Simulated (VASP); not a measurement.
Bi, 2 atoms in the cell. The structure is trigonal, space group R-3m (No. 166). Conventional cell: a = 4.585 Å, b = 4.585 Å, c = 12.140 Å, α = 90.00°, β = 90.00°, γ = 120.00°. Within 4.1 Å of Bi (site symmetry 3m) lie 6 Bi at 3.11 to 3.59 Å. 

```yaml
Program: VASP 6.6.1
Task: single point
Functional: PBE
Potentials_or_basis: VASP PAW PBE potentials, release 64 (Bi_d)
Cutoff: 520 eV
k_mesh: 14 × 14 × 14
Occupations: fermi-dirac, width 0.1 eV
Spin: no spin polarisation
Dipole_correction: no
Further_INCAR_settings: ALGO = Normal; EDIFF = 1e-06; NBANDS = 22
```

Potentials or basis: VASP PAW PBE potentials, release 64 (Bi_d).

Run with:

```bash
$ cat potpaw_PBE.64/Bi_d/POTCAR > POTCAR
$ mpirun -np 1 vasp_std > vasp.out
```

Hardware: 1 thread of Intel(R) Xeon(R) 6975P-C (Granite Rapids), with other jobs on the host.

**Question.** Estimate the wall time of this run.

**Answer.** It took 2 min on 1 thread of Intel(R) Xeon(R) 6975P-C (Granite Rapids), with other jobs on the host, peak memory 0.47 GiB. Counts: scf iterations 10, k points 288.
